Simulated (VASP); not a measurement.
Set up this calculation in VASP 6.6.1, as the native input.

```
Task                      : relaxation of the atoms
Functional                : PBE
Potentials or basis       : VASP PAW PBE potentials, release 64 (Ti_sv)
Cutoff                    : 520 eV
k mesh                    : 9 × 6 × 1
Occupations               : gaussian, width 0.1 eV
Spin                      : no spin polarisation
Dipole correction         : yes
Atoms held fixed (from 0) : [0, 1, 2, 3]
Further INCAR settings    : ALGO = Normal; EDIFF = 1e-06; IBRION = 2; EDIFFG = -0.04; NSW = 60
```

The structure of Ti lies in POSCAR:

```
Ti
1.0
    2.8422953800      0.0000000000      0.0000000000
    0.0000000000      4.6414489100      0.0000000000
    0.0000000000      0.0000000000     27.7189673421
Ti
9
Selective dynamics
Direct
    0.3333333300      0.5000000000      0.3066492303  F F F
    0.6666666700      0.0000000000      0.3549869279  F F F
    0.0000000000      0.5000000000      0.4033246151  F F F
    0.3333333300      0.0000000000      0.4516623128  F F F
    0.6666666700      0.5000000000      0.5000000000  T T T
    0.0000000000      0.0000000000      0.5483376872  T T T
    0.3333333300      0.5000000000      0.5966753849  T T T
    0.6666666700      0.0000000000      0.6450130721  T T T
    0.0000000000      0.5000000000      0.6933507697  T T T
```

One way to write it, as run:

INCAR

```
SYSTEM = Ti
PREC     = Accurate       ! precision mode
ENCUT    = 520            ! plane-wave cutoff, eV
EDIFF    = 1E-6           ! SCF threshold, eV
ISMEAR   = 0              ! smearing method
SIGMA    = 0.1            ! smearing width, eV
LREAL    = .False.        ! projectors in reciprocal space
LASPH    = .True.         ! aspherical terms in the spheres
NELM     = 80             ! most SCF steps
ALGO     = Normal         ! electronic algorithm
ISIF     = 2              ! what is computed and relaxed
LWAVE    = .False.        ! write WAVECAR
LCHARG   = .False.        ! write CHGCAR
LDIPOL   = .True.       
IDIPOL   = 3            
DIPOL    = 0.5 0.5 0.500
GGA      = PE             ! functional
IBRION   = 2              ! ionic algorithm
NSW      = 60             ! ionic steps
EDIFFG   = -0.04          ! ionic threshold
KPAR     = 4
```

KPOINTS

```
Automatic mesh
0
Gamma
  9 6 1
  0 0 0
```

Potentials or basis: VASP PAW PBE potentials, release 64 (Ti_sv).

The run is started by

```sh
$ cat potpaw_PBE.64/Ti_sv/POTCAR > POTCAR
$ mpirun -np 4 vasp_std > vasp.out
```

Results of the run:

The energy gained by relaxing is 64.0 meV/atom, the ionic steps are 29 and the band gap on the k mesh is zero (bands 54 and 55 overlap by 0.36 eV).

Run time: 98 min on 4 MPI ranks on Intel(R) Xeon(R) Platinum 8488C (Sapphire Rapids), with other jobs on the host, peak memory 0.67 GiB a rank.
